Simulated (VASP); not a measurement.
# Co3Sn2 (Cm) in VASP: single point with PBE

Aim: the single point of Co3Sn2 with PBE.

Everything below comes from runs of VASP 6.6.1. Logs are shortened: lines on timing, memory, paths and dates and some standing lists are left out, and cuts for length are marked.

**1. The cell of the first run**

The typed cell holds 5 atoms: a = 4.228 Å, b = 4.601 Å, c = 4.601 Å, α = 82.27°, β = 108.96°, γ = 108.96°.

The cell was generated, and may not be a known phase.

**2. Single point, PBE, collinear spin, ferrimagnetic start**

Contents of INCAR:

```
ALGO = Normal
EDIFF = 1E-6
ENCUT = 600
GGA = PE
GGA_COMPAT = F
ISIF = 2
ISMEAR = 0
ISPIN = 2
LASPH = T
LCHARG = F
LMAXMIX = 4
LORBIT = 11
LREAL = F
LWAVE = F
MAGMOM = -3 3 -3 0 0
NBANDS = 40
NELM = 200
PREC = Accurate
SIGMA = 0.1
```

Contents of KPOINTS:

```
k-points
0
Gamma
  4 4 4
```

Contents of POSCAR:

```
Co3Sn2
1.0
    4.0569774006      0.0000000000     -1.1894033284
   -0.5546502407      3.0266662861      3.4205418657
   -0.5546502407     -3.0266662861      3.4205418657
Co Sn
3 2
Direct
    0.1417070643      0.8841809156      0.8841809156
    0.8580639580      1.1127273314      1.1127273314
    0.0004827589      0.4982106601      0.4982106601
    0.4998731094     -0.0012907629      0.4985592458
    0.4998731094      0.4985592458     -0.0012907629
```

Potentials or basis: VASP PAW PBE potentials, release 64 (Co, Sn_d).

Launch:

```bash
$ cat potpaw_PBE.64/Co/POTCAR potpaw_PBE.64/Sn_d/POTCAR > POTCAR
$ mpirun -np 1 vasp_std > vasp.out
```

OUTCAR:

```text
EDIFF = 1E-6
   ENCUT = 600
   GGA = PE
   ISIF = 2
   ISMEAR = 0
   ISPIN = 2
   LASPH = T
   LORBIT = 11
   LREAL = F
   NELM = 200
   PREC = Accurate

 ion  position               nearest neighbor table
   1  0.142  0.884  0.884-   2 2.36   3 2.48   4 2.59   5 2.59   2 2.75   5 2.77   4 2.77   4 2.89
                             5 2.89
   2  0.858  0.113  0.113-   1 2.36   3 2.47   4 2.59   5 2.59   1 2.75   5 2.77   4 2.77   5 2.89
                             4 2.89
   3  0.000  0.498  0.498-   2 2.47   1 2.48   4 2.57   5 2.57   4 2.57   5 2.57
   4  0.500  0.999  0.499-   3 2.57   3 2.57   1 2.59   2 2.59   2 2.77   1 2.77   2 2.89   1 2.89
                             5 3.03   5 3.03   5 3.47   5 3.47
   5  0.500  0.499  0.999-   3 2.57   3 2.57   1 2.59   2 2.59   2 2.77   1 2.77   2 2.89   1 2.89
                             4 3.03   4 3.03   4 3.47   4 3.47

  LATTYP: Found a base centered monoclinic cell.
 ALAT       =     6.9304382385
 B/A-ratio  =     0.8734415291
 C/A-ratio  =     0.6100242396
 COS(beta)  =    -0.4313033963

  Lattice vectors:

 A1 = (  -0.5546502407,   3.0266662861,   3.4205418657)
 A2 = (  -0.5546502407,  -3.0266662861,   3.4205418657)
 A3 = (   4.0569774006,   0.0000000000,  -1.1894033284)

Analysis of symmetry for initial positions (statically):
=====================================================================
 Subroutine PRICEL returns:
 Original cell was already a primitive cell.

 Routine SETGRP: Setting up the symmetry group for a
 base centered monoclinic supercell.

 Subroutine GETGRP returns: Found  2 space group operations
 (whereof  2 operations were pure point group operations)
 out of a pool of  4 trial point group operations.

The static configuration has the point symmetry C_1h.

Analysis of symmetry for dynamics (positions and initial velocities):
=====================================================================
 Subroutine PRICEL returns:
 Original cell was already a primitive cell.

 Routine SETGRP: Setting up the symmetry group for a
 base centered monoclinic supercell.

 Subroutine GETGRP returns: Found  2 space group operations
 (whereof  2 operations were pure point group operations)
 out of a pool of  4 trial point group operations.

The dynamic configuration has the point symmetry C_1h.

Analysis of structural, dynamic, and magnetic symmetry:
=====================================================================
 Subroutine PRICEL returns:
 Original cell was already a primitive cell.

 Routine SETGRP: Setting up the symmetry group for a
 base centered monoclinic supercell.

 Subroutine GETGRP returns: Found  2 space group operations
 (whereof  2 operations were pure point group operations)
 out of a pool of  4 trial point group operations.

The overall configuration has the point symmetry C_1h.

 Subroutine INISYM returns: Found  2 space group operations
 (whereof  2 operations are pure point group operations),
 and found     1 'primitive' translations

----------------------------------------------------------------------------------------

                                     Primitive cell

  volume of cell :      80.0091

  direct lattice vectors                    reciprocal lattice vectors
     4.056977401  0.000000000 -1.189403328     0.258791644  0.000000000  0.041963775
    -0.554650241  3.026666286  3.420541866     0.044993989  0.165198259  0.153471569
    -0.554650241 -3.026666286  3.420541866     0.044993989 -0.165198259  0.153471569

  length of vectors
     4.227735317  4.600918642  4.600918642     0.262171840  0.229931394  0.229931394

  position of ions in fractional coordinates (direct lattice)
     0.141707064  0.884180916  0.884180916
     0.858063958  0.112727331  0.112727331
     0.000482759  0.498210660  0.498210660
     0.499873109  0.998709237  0.498559246
     0.499873109  0.498559246  0.998709237

  ion indices of the primitive-cell ions
   primitive index   ion index
                 1           1
                 2           2
[... 29 lines left out ...]

 Following reciprocal coordinates:
            Coordinates               Weight
  0.000000  0.000000  0.000000      1.000000
  0.250000 -0.000000 -0.000000      2.000000
  0.500000 -0.000000 -0.000000      1.000000
 -0.000000  0.250000  0.000000      4.000000
  0.250000  0.250000  0.000000      4.000000
  0.500000  0.250000  0.000000      4.000000
[... 16 lines left out ...]
  0.250000  0.500000  0.500000      2.000000
  0.500000  0.500000  0.500000      1.000000
   k-points           NKPTS =     24   k-points in BZ     NKDIM =     24   number of bands    NBANDS=     40
   number of dos      NEDOS =    301   number of ions     NIONS =      5
   total plane-waves  NPLWV =  57600
   dimension x,y,z NGX =    36 NGY =   40 NGZ =   40
   dimension x,y,z NGXF=    72 NGYF=   80 NGZF=   80
   ions per type =               3   2
   NGX,Y,Z   is equivalent  to a cutoff of  14.16, 14.45, 14.45 a.u.
   NGXF,Y,Z  is equivalent  to a cutoff of  28.31, 28.91, 28.91 a.u.
 SYSTEM =  unknown system
   PREC   = accura    normal or accurate (medium, high low for compatibility)
   ISTART =      0    job   : 0-new  1-cont  2-samecut
   ICHARG =      2    charge: 1-file 2-atom 10-const
   ISPIN  =      2    spin polarized calculation?
   LNONCOLLINEAR =      F non collinear calculations
   LSORBIT =      F    spin-orbit coupling
   LASPH  =      T    aspherical Exc in radial PAW
   ENCUT  =  600.0 eV  44.10 Ry    6.64 a.u.   8.44  9.19  9.19*2*pi/ulx,y,z
   NELM   =    200;   NELMIN=  2; NELMDL= -5     # of ELM steps
   EDIFF  = 0.1E-05   stopping-criterion for ELM
   LREAL  =      F    real-space projection
   EDIFFG = 0.1E-04   stopping-criterion for IOM
   NSW    =      0    number of steps for IOM
   IBRION =     -1    ionic relax: 0-MD 1-quasi-New 2-CG
   NFREE  =      0    steps in history (QN), initial steepest desc. (CG)
   ISIF   =      2    stress and relaxation
   ISYM   =      2    0-nonsym 1-usesym 2-fastsym
   POTIM  = 0.5000    time-step for ionic-motion
   TEBEG  =    0.0;   TEEND  =   0.0 temperature during run
   PSTRESS=    0.0 pullay stress
   NELECT =      55.0000    total number of electrons
   NUPDOWN=      -1.0000    fix difference up-down
   EMIN   =  10.00;   EMAX   =-10.00  energy-range for DOS
   EFERMI =   0.00;   METHOD = LEGACY
   ISMEAR =     0;   SIGMA  =   0.10  broadening in eV -4-tet -1-fermi 0-gaus
   EFERMI_NEDOS =   21; number of points for ismear=-14 and -15
   IALGO  =     38    algorithm
   IMIX   =      4    mixing-type and parameters
     AMIX     =   0.40;   BMIX     =  1.00
     AMIX_MAG =   1.60;   BMIX_MAG =  1.00
  volume/ion in A,a.u.               =      16.00       107.99
  Fermi-wavevector in a.u.,A,eV,Ry     =   1.444827  2.730328 28.402522  2.087526
  Thomas-Fermi vector in A             =   2.563078
   LORBIT       =     11    0 simple, 1 ext, 2 COOP (PROOUT), +10 PAW based schemes
   GGA     = PE    functional components
   LHFCALC =     F    Hartree Fock is set to
   AEXX    =    0.0000 exact exchange contribution
   IVDW    =     0    specifies the selected vdW correction
   LEPSILON=     F    determine dielectric tensor
   LRPA    =     F    only Hartree local field effects (RPA)
 spin polarized calculation
 Gauss-broadening in eV      SIGMA  =   0.10
  energy-cutoff  :      600.00
  volume of cell :       80.01
 maximum number of plane-waves:      2686
 NGX is ok and might be reduce to    36
   NGX = 17   NGY = 19   NGZ = 19

 number of electron      55.0000003 magnetization      -3.1351968

 Free energy of the ion-electron system (eV)
  ---------------------------------------------------
  ext. energy  EPLUGINS =         0.00000000
  ---------------------------------------------------
  free energy    TOTEN  =       -27.20191082 eV

  energy without entropy =      -27.17940203  energy(sigma->0) =      -27.19065643

 E-fermi :   9.8483     XC(G=0): -11.9709

 val. band max:        9.8455780614   @ k =  -0.0000   0.2500   0.0000
 cond. band min:       9.8532340494   @ k =   0.2500  -0.0000  -0.0000
 fundamental gap:      0.0076559879
 Fermi energy:         9.8483189898

 spin component 1

 k-point     1 :       0.0000    0.0000    0.0000
  band No.  band energies     occupation
      1     -11.8497      1.00000
      2     -11.7370      1.00000
      3     -11.6887      1.00000
      4     -11.5951      1.00000
      5     -11.5841      1.00000
      6     -11.5511      1.00000
[... 997 lines left out ...]
     38      19.0005      0.00000
     39      20.0293      0.00000
 Fermi energy:         9.8483189898

 spin component 2

 k-point     1 :       0.0000    0.0000    0.0000
  band No.  band energies     occupation
      1     -11.8416      1.00000
      2     -11.7301      1.00000
      3     -11.6790      1.00000
      4     -11.5854      1.00000
      5     -11.5754      1.00000
      6     -11.5449      1.00000
[... 997 lines left out ...]
     38      18.8357      0.00000
     39      19.9015      0.00000
 [bands above 39 left out]

------------------------ aborting loop because EDIFF is reached ----------------------------------------

  FORCE on cell =-STRESS in cart. coord.  units (eV):
  Direction    XX          YY          ZZ          XY          YZ          ZX
  --------------------------------------------------------------------------------------
  -------------------------------------------------------------------------------------
  Total       -0.0867538     -0.0666207     -0.0219296      0.0000000      0.0000000     -0.0078908
  in kB       -1.7372407     -1.3340752     -0.4391396      0.0000000      0.0000000     -0.1580131
  external PRESSURE =      -1.1701519 kB  Pullay stress =       0.0000000 kB

 VOLUME and BASIS-vectors are now :
 -----------------------------------------------------------------------------
  energy-cutoff  :      600.00
  volume of cell :       80.01
      direct lattice vectors                 reciprocal lattice vectors
     4.056977401  0.000000000 -1.189403328     0.258791644  0.000000000  0.041963775
    -0.554650241  3.026666286  3.420541866     0.044993989  0.165198259  0.153471569
    -0.554650241 -3.026666286  3.420541866     0.044993989 -0.165198259  0.153471569

 POSITION                                       TOTAL-FORCE (eV/Angst)
 -----------------------------------------------------------------------------------
     -0.40592      0.00000      5.88021        -0.007261     -0.000000      0.019746
      3.35610      0.00000     -0.24941         0.008718     -0.000000     -0.020060
     -0.55071      0.00000      3.40773        -0.000186     -0.000000      0.001130
      1.19751      1.51379      4.52692        -0.000636      0.000355     -0.000408
      1.19751     -1.51379      4.52692        -0.000636     -0.000355     -0.000408
 -----------------------------------------------------------------------------------
    total drift:                               -0.000018      0.000000      0.000060

  FREE ENERGIE OF THE ION-ELECTRON SYSTEM (eV)
  ---------------------------------------------------
  free  energy   TOTEN  =       -27.2019108180 eV

  energy  without entropy=      -27.1794020329  energy(sigma->0) =      -27.19065643

 total charge

# of ion       s       p       d       tot
------------------------------------------
    1        0.396   0.387   7.412   8.194
    2        0.396   0.387   7.411   8.195
    3        0.408   0.385   7.382   8.175
    4        1.119   1.226  10.066  12.410
    5        1.119   1.226  10.066  12.410
--------------------------------------------------
tot          3.437   3.610  42.338  49.384

 magnetization (x)

# of ion       s       p       d       tot
------------------------------------------
    1       -0.005   0.008  -1.055  -1.053
    2       -0.005   0.008  -1.060  -1.057
    3       -0.005   0.002  -1.181  -1.184
    4        0.000   0.036   0.009   0.045
    5        0.000   0.036   0.009   0.045
--------------------------------------------------
tot         -0.015   0.090  -3.279  -3.204
```

Run time: 7.3 min. Hardware: 1 thread of Oxide Virtual Turin-like, shared host; peak memory 0.32 GiB.

Results:

* Free energy: -27.2019 eV
* Pressure: -0.1 GPa
* Largest force: 0.022 eV/Å
* Net moment: -3.14 μB per cell
* Site moments: Co -1.05, -1.06, -1.18; Sn +0.04 μB
* Valence electrons inside the program's atomic spheres: Co 8.19, 8.20, 8.18; Sn 12.41

Forces in eV/Å, atoms in the order of the input:
```
Co  -0.007  0.000  0.020
Co   0.009  0.000 -0.020
Co   0.000  0.000  0.001
Sn  -0.001  0.000  0.000
Sn  -0.001  0.000  0.000
```

Caveat: the k points lie up to 0.41 Å⁻¹ apart; spin-orbit coupling is left out, which moves the levels of the heavy elements.
